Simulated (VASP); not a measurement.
Input of a VASP 6.6.1 run:

INCAR

```
ALGO     = Normal         # electronic algorithm
EDIFF    = 1E-6           # SCF threshold, eV
ENCUT    = 520            # plane-wave cutoff, eV
GGA      = CA             # functional
GGA_COMPAT= False        
ISIF     = 2              # what is computed and relaxed
ISMEAR   = -1             # smearing method
LASPH    = True           # aspherical terms in the spheres
LCHARG   = False          # write CHGCAR
LREAL    = False          # projectors in reciprocal space
LWAVE    = False          # write WAVECAR
NBANDS   = 106            # bands
NELECT   = 176.0        
NELM     = 120            # most SCF steps
PREC     = Accurate       # precision mode
SIGMA    = 0.01           # smearing width, eV
```

File KPOINTS:

```
Automatic mesh
0
Gamma
  1 1 1
  0.25 0.25 0.25
```

The input POSCAR:

```
SrHf7HO16
1.0
   -0.8929106187      5.2124939765      5.2775973300
    4.2687115496      0.0000000000      5.2725637241
    5.1616221682      5.2124939765     -0.0050336059
Hf Sr O H
7 1 16 1
Direct
    0.4380218528      0.2746865278      0.0068114974
    0.9540884431      0.7771033986      0.5104568378
    0.0168076167      0.7801451914      0.9413364225
    0.5230940997      0.2668555260      0.4369561251
    0.0718079068      0.2250484736      0.4767956678
    0.5457864900      0.7727203804      0.9521779602
    0.9890323416      0.2360412780      0.0511933414
    0.4974037004      0.7248755342      0.5058822440
    0.1198303603      0.8653787551      0.6089872333
    0.6731041923      0.3028596512      0.0790787515
    0.0964367040      0.4266577627      0.1365424575
    0.6254028119      0.9207157611      0.6243059814
    0.3612175687      0.6479432916      0.9141708214
    0.8749454592      0.1580986493      0.3853281607
    0.3864006311      0.1319113247      0.3415523920
    0.9035032516      0.5910070663      0.8504464044
    0.2994771348      0.0246249128      0.0690649353
    0.8260860615      0.4983565602      0.5797085961
    0.0683047859      0.1205954621      0.7995565332
    0.6050431080      0.5648726557      0.2334125517
    0.2133101188      0.4949408508      0.4501733813
    0.6987402049      0.9805717488      0.9533330780
    0.4444135527      0.3454302852      0.7011728519
    0.9477172094      0.8729601064      0.2020203579
    0.8090534698      0.4251525056      0.7317458574
```

Potentials or basis: VASP PAW LDA potentials, release 64 (Hf_pv, Sr_sv, O, H).

Command:

```bash
$ cat potpaw_LDA.64/Hf_pv/POTCAR potpaw_LDA.64/Sr_sv/POTCAR potpaw_LDA.64/O/POTCAR potpaw_LDA.64/H/POTCAR > POTCAR
$ mpirun -np 1 vasp_std > vasp.out
```

Problem. Estimate the largest force.

Solution. 0.741 eV/Å.

Forces on the atoms (eV/Å):
```
Hf   0.105  0.123  0.078
Hf  -0.010 -0.042 -0.013
Hf   0.090  0.009  0.193
Hf  -0.060 -0.129  0.052
Hf   0.012  0.076 -0.037
Hf  -0.100  0.156  0.023
Hf   0.102 -0.002 -0.186
Sr   0.106  0.028 -0.008
O    0.340 -0.224 -0.163
O   -0.048  0.039 -0.048
O   -0.348 -0.018 -0.042
O    0.060  0.120  0.092
O    0.036  0.120 -0.084
O   -0.171  0.059  0.098
O    0.313 -0.226  0.275
O    0.175 -0.062 -0.036
O   -0.132 -0.120  0.285
O   -0.522 -0.114  0.514
O    0.146 -0.239 -0.168
O   -0.157 -0.315 -0.329
O   -0.040  0.084 -0.202
O    0.056 -0.123 -0.107
O   -0.145  0.209 -0.054
O   -0.064  0.156  0.108
H    0.255  0.435 -0.242
```

Caveat: the k points lie up to 0.55 Å⁻¹ apart; the cell carries a net charge on a neutralising background, which shifts energy and pressure.

Timing: the LDA single point behind this (25 atoms in its input) took 2.6 min on one MPI rank of Intel Xeon (Emerald Rapids). The host was shared with other jobs, which can slow a run.
